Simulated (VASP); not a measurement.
## Si2PtN4: single point with PBE

The system is Si2PtN4.

```
CELL_PARAMETERS angstrom
-2.08112 2.08112 4.90890
2.08112 -2.08112 4.90890
2.08112 2.08112 -4.90890
ATOMIC_POSITIONS crystal
Si 0.75000 0.25000 0.50000
Si 0.25000 0.75000 0.50000
Pt 0.50000 0.50000 0.00000
N 0.11897 0.57313 0.00000
N 0.42687 0.42687 0.54584
N 0.57313 0.11897 0.00000
N 0.88103 0.88103 0.45416
```

The cell was generated, and may not be a known phase.

* Program: VASP 6.6.1
* Task: single point
* Functional: PBE
* Potentials or basis: VASP PAW PBE potentials, release 64 (Si, Pt, N)
* Cutoff: 600 eV
* k mesh: 4 × 4 × 4
* Occupations: gaussian, width 0.15 eV
* Spin: no spin polarisation

The pressure is 0.2 GPa. The largest force is 0.094 eV/Å. The band gap on the k mesh is 0.26 eV (least direct gap 0.43 eV).

Forces in eV/Å, atoms in the order of the input:
```
Si   0.000  0.000  0.000
Si   0.000  0.000  0.000
Pt   0.000  0.000  0.000
N    0.014 -0.014 -0.092
N   -0.014 -0.014  0.092
N   -0.014  0.014 -0.092
N    0.014  0.014  0.092
```

Stress tensor (GPa, compression positive):
```
-0.04  0.00  0.00
 0.00 -0.04  0.00
 0.00  0.00  0.64
```

Levels at points of the mesh, in eV from the valence-band top:
```csv
k point,band 17,band 18,band 19,band 20,band 21,band 22
"(0.00, 0.00, 0.00)",-2.01,-1.74,-0.22,0.47,0.47,3.20
"(0.50, 0.00, 0.00)",-1.61,-1.25,-0.96,0.77,0.85,5.50
"(0.50, 0.50, 0.00)",-1.63,-1.35,0.00,0.43,0.77,5.38
"(0.50, 0.50, 0.50)",-1.38,-1.38,-1.19,0.29,0.29,3.82
```

Wall time 90 s on 1 thread of Intel Xeon 8481C, with other jobs on the host, peak memory 0.33 GiB.

Caveat: spin-orbit coupling is left out, which moves the levels of the heavy elements. A k mesh can miss the band edges.
